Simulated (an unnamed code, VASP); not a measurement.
# Al2GaAs in VASP and in the unnamed code

```
CELL_PARAMETERS angstrom
4.06260 0.00000 0.00000
0.00000 4.06260 0.00000
0.00000 0.00000 28.71289
ATOMIC_POSITIONS crystal
As 0.00072 0.50000 0.26110
As 0.50069 0.00000 0.36250
As 0.00073 0.50000 0.46316
Ga 0.50072 0.50000 0.31008
Ga 0.00069 0.00000 0.41084
Ga 0.50075 0.50000 0.51239
Al 0.00292 0.00000 0.59327
Al 0.50297 0.50000 0.59982
Al 0.50386 0.00000 0.66766
Al 0.00356 0.50000 0.66750
Al 0.00491 0.00000 0.73899
Al 0.50436 0.50000 0.74081
```

Alike in both runs: functional PBE; k mesh 9 × 9 × 1; occupations gaussian, width 0.1 eV; no spin polarisation.

The unnamed code relaxed the structure, and its values are those at the end. VASP's run is a single point on that final structure, the one shown.

|  | VASP | unnamed code |
| --- | --- | --- |
| version | VASP 6.6.1 | unnamed code |
| potentials or method | VASP PAW PBE potentials, release 64 (As, Ga_d, Al) | scalar-relativistic, plane waves, PAW |
| plane-wave cutoff (eV) | 400 | 420 |
| valence electrons in the cell | 72 | 102 |

```tsv
	VASP	unnamed code	unnamed code less VASP
gap on the k mesh at the Fermi level (eV)	none	none	-
rms of the force components (eV/Å)	0.010	0.007	-0.0030
work function, face that differs most (eV)	4.30	4.29	-0.003
```

A gap of «none» marks a metal or a gap that the smearing closes. With one functional, cell and mesh, what is left measures potentials, basis and numerics. VASP's potentials hold 72 valence electrons a cell and the unnamed code's 102, so a difference there can come from the potentials and not from the codes. The unnamed code's warnings: xc potential rough in thin density.

Run times:

- unnamed code: 75 s of wall time on 4 threads of an Arm Neoverse V2, started by `dft run input.yaml --threads 4 --pin off --max-ram 10240MiB --backend cpu --events-out ev --progress --plain --runs-dir out`.

Each run was timed once on a shared host, so it is rough. The unnamed code's time covers its whole relaxation, of 3 steps. The unnamed code was a development build.
